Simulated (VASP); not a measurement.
Input of a VASP 6.6.1 run:

INCAR

```
PREC = Accurate
ENCUT = 500
EDIFF = 1E-6
ISMEAR = 1
SIGMA = 0.05
LREAL = False
LASPH = True
NELM = 120
ALGO = Normal
ISIF = 2
LWAVE = False
LCHARG = False
GGA = PS
NBANDS = 11
GGA_COMPAT = False
```

KPOINTS

```
regular mesh
0
Gamma
  6 6 6
```

Contents of POSCAR:

```
Ba
1.0
   -2.4513722907      2.4513722907      2.4513722907
    2.4513722907     -2.4513722907      2.4513722907
    2.4513722907      2.4513722907     -2.4513722907
Ba
1
Direct
    0.0000000000      0.0000000000      0.0000000000
```

Potentials or basis: VASP PAW PBE potentials, release 64 (Ba_sv).

Launch:

```sh
$ cat potpaw_PBE.64/Ba_sv/POTCAR > POTCAR
$ mpirun -np 1 vasp_std > vasp.out
```

Problem. Estimate the pressure.

Solution. 0.1 GPa.

Problem. What does it give for the band gap on the k mesh?

Solution. Zero (bands 5 and 6 overlap by 0.72 eV).

Caveat: the PAW data sets were made with another functional, which shifts forces and pressure a little; spin-orbit coupling is left out, which moves the levels of the heavy elements.

Run time: the PBEsol single point behind this needed 14 s of wall time on one MPI rank of AMD EPYC 7R43 (Zen 3). The host was shared with other jobs.
